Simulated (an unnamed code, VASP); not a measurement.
CdO: VASP beside the unnamed code

```
Cd O
1.0
     0.00000    2.34950    2.34950
     2.34950    0.00000    2.34950
     2.34950    2.34950    0.00000
Cd O
1 1
Direct
  0.00000 0.00000 0.00000
  0.50000 0.50000 0.50000
```

Alike in both runs: functional HSE06; k mesh 6 × 6 × 6; occupations fermi-dirac, width 0.05 eV; no spin polarisation.

|  | VASP | unnamed code |
| --- | --- | --- |
| version | VASP 6.6.1 | unnamed code |
| potentials or method | VASP PAW PBE potentials, release 64 (Cd, O) | unnamed-code PAW |
| plane-wave cutoff (eV) | 520 | 420 |
| valence electrons in the cell | 18 | 26 |
| task | single point | band structure |

|  | VASP | unnamed code | unnamed code less VASP |
| --- | --- | --- | --- |
| gap on the k mesh at the Fermi level (eV) | 0.88 | 0.91 | +0.029 |
| least direct gap on the mesh (eV) | 2.24 | 2.30 | +0.064 |
| pressure (GPa) | 2.3 | 0.6 | -1.64 |

VASP's potentials hold 18 valence electrons a cell and the unnamed code's 26, so a difference there can come from the potentials and not from the codes.

Cost of the runs:

- unnamed code: 57 s of wall time on 1 NVIDIA H100 GPU, with 2 threads of an AMD EPYC 7R13 (Zen 3).

Each run was timed once on a shared host, so it is rough. A run may also have computed things that aren't shown. The unnamed code was a development build.
